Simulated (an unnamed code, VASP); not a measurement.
# Two plane-wave programs on Bi

```xyz
2
Lattice="1.6795 -4.5968 0.0000 1.6795 4.5968 0.0000 0.0000 0.0000 4.5475" Properties=species:S:1:pos:R:3 pbc="T T T"
Bi    1.6795   -3.5512    1.1369
Bi    1.6795    3.5512    3.4106
```

Alike in both runs: functional PBE; k mesh 16 × 16 × 14; occupations gaussian, width 0.1 eV; no spin polarisation.

The unnamed code relaxed the structure, and its values are those at the end. VASP's run is a single point on that final structure, the one shown.

|  | VASP | unnamed code |
| --- | --- | --- |
| version | VASP 6.6.1 | unnamed code |
| potentials or method | VASP PAW PBE potentials, release 64 (Bi_d) | scalar-relativistic, plane waves, PAW |
| plane-wave cutoff (eV) | 520 | 420 |
| valence electrons in the cell | 30 | 30 |

VASP gave:

```
gap on the k mesh at the Fermi level (eV) : none
pressure (GPa)                            : -0.1
rms of the force components (eV/Å)        : 0.005
```

Which values does the unnamed code return?

gap on the k mesh at the Fermi level (eV): none; pressure (GPa): 0.0; rms of the force components (eV/Å): 0.001.

A gap of «none» marks a metal or a gap that the smearing closes.

Spin-orbit coupling is off throughout.
